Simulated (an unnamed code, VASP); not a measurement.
One calculation of Zr3SnSe, two programs

```
Zr Sn Se
1.0
     4.20490    0.00000    0.00000
     0.00000    4.20490    0.00000
     0.00000    0.00000    7.25146
Zr Sn Se
3 1 1
Direct
  0.50000 0.50000 0.08909
  0.00000 0.50000 0.45069
  0.50000 0.00000 0.45069
  0.00000 0.00000 0.14174
  0.50000 0.50000 0.70969
```

Change from the starting cell: species swapped into the CeBPt3 type (P4mm, No. 99).

Alike in both runs: functional PBE; k mesh 4 × 4 × 4; occupations gaussian, width 0.1 eV; no spin polarisation.

The unnamed code relaxed the structure, and its values are those at the end. VASP's run is a single point on that final structure, the one shown.

|  | VASP | unnamed code |
| --- | --- | --- |
| version | VASP 6.6.1 | unnamed code |
| potentials or method | VASP PAW PBE potentials, release 64 (Zr_sv, Sn_d, Se) | scalar-relativistic, plane waves, PAW |
| plane-wave cutoff (eV) | 520 | 420 |
| valence electrons in the cell | 56 | 66 |

VASP gave:

| Item | Value |
| --- | --- |
| gap on the k mesh at the Fermi level (eV) | none |
| pressure (GPa) | 0.0 |
| rms of the force components (eV/Å) | 0.008 |

Q: Which values does the unnamed code return?

A: gap on the k mesh at the Fermi level (eV): none; pressure (GPa): 0.0; rms of the force components (eV/Å): 0.006.

A gap of «none» marks a metal or a gap that the smearing closes. VASP's potentials hold 56 valence electrons a cell and the unnamed code's 66, so a difference there can come from the potentials and not from the codes.

The k mesh is coarse, so the values compare programs but aren't converged.

Run times:

|  | unnamed code | VASP |
| --- | --- | --- |
| wall time | 229 s | not given |
| run on | 1 thread | 1 core |
| processor | Intel Xeon at 2.7 GHz | AMD EPYC 9R45 (Zen 5) |
| launch command | `dft run input.yaml --threads 1 --pin off --max-ram 2560MiB --backend cpu --events-out ev --progress --plain --runs-dir out` | `mpirun -np 1 vasp_std > vasp.out` |

Each time is that of a single run on a shared host, so it is rough. The unnamed code's time covers its whole relaxation, of 18 steps. The unnamed code was a development build. These times show the scale of the cost.
